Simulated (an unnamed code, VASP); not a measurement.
**Co: VASP beside the unnamed code**

The input INCAR:

```
  ALGO = Normal
  EDIFF = 1E-6
  ENCUT = 600
  GGA = PE
  GGA_COMPAT = F
  ISIF = 2
  ISMEAR = -1
  ISPIN = 2
  LASPH = T
  LCHARG = T
  LELF = T
  LMAXMIX = 4
  LORBIT = 11
  LREAL = F
  LVHAR = T
  LWAVE = F
  MAGMOM = 2 2 2 2
  NBANDS = 30
  NELM = 200
  PREC = Accurate
  SIGMA = 0.05
```

Contents of KPOINTS:

```
k-points
0
Gamma
  21 21 6
```

POSCAR

```
Co
1.0
    2.4705617809      0.0000000000      0.0000000000
   -1.2352808905      2.1395692639      0.0000000000
    0.0000000000      0.0000000000      8.0882338000
Co
4
Direct
    0.6666666667      0.3333333333      0.7500000000
    0.0000000000      0.0000000000      0.5000000000
    0.3333333333      0.6666666667      0.2500000000
    0.0000000000      0.0000000000      0.0000000000
```

Contents of input.yaml:

```yaml
crystal:
  lattice:
    - [2.4705617809, 0.0, 0.0]
    - [-1.2352808905, 2.1395692639, 0.0]
    - [0.0, 0.0, 8.0882338]
  atoms:
    - { symbol: Co, position: [0.6666666667, 0.3333333333, 0.75], spin: 2.0 }
    - { symbol: Co, position: [0.0, 0.0, 0.5], spin: 2.0 }
    - { symbol: Co, position: [0.3333333333, 0.6666666667, 0.25], spin: 2.0 }
    - { symbol: Co, position: [0.0, 0.0, 0.0], spin: 2.0 }
hamiltonian:
  xc: pbe
  pseudopotentials: { kind: paw }
magnetization:
  spin_polarized: true
kpoints:
  mp_grid: { grid: [21, 21, 6] }
scf:
  occupations: { method: fermi_dirac, width: 0.05 }
output:
  forces: true
  stress: true
  eigenvalues: true
```

Alike in both runs: task single point; functional PBE; k mesh 21 × 21 × 6; occupations fermi-dirac, width 0.05 eV; collinear spin.

|  | VASP | unnamed code |
| --- | --- | --- |
| version | VASP 6.6.1 | unnamed code |
| potentials or method | VASP PAW PBE potentials, release 64 (Co) | unnamed-code PAW |
| plane-wave cutoff (eV) | 600 | 420 |
| valence electrons in the cell | 36 | 68 |

The unnamed code gave:

| Property | Result |
| --- | --- |
| gap on the k mesh at the Fermi level (eV) | none |
| pressure (GPa) | 4.2 |
| traceless stress, the component that is largest in VASP (GPa) | -1.90 |
| net moment per atom (μB) | 1.63 |
| size of the moment on the site where the two differ most (μB) | 1.71 |

Problem. Estimate VASP's values.

Solution. gap on the k mesh at the Fermi level (eV): none; pressure (GPa): 3.3; traceless stress, the component that is largest in VASP (GPa): -1.90; net moment per atom (μB): 1.62; size of the moment on the site where the two differ most (μB): 1.64.

Site moments also hang on the region over which each program counts them. A gap of «none» marks a metal or a gap that the smearing closes. VASP's potentials hold 36 valence electrons a cell and the unnamed code's 68, so a difference there can come from the potentials and not from the codes.

Time and hardware:

- unnamed code: 70 s of wall time on 2 threads of an Intel Xeon at 2.5 GHz (Skylake/Cascade Lake), started by `dft run input.yaml --threads 2 --pin off --max-ram 5120MiB --backend cpu --events-out ev --progress --plain --runs-dir out`.

Each time is that of a single run on a host shared with other jobs, which can slow it. A run may also have computed things that aren't shown. The unnamed code was a development build. These times show the scale of the cost.
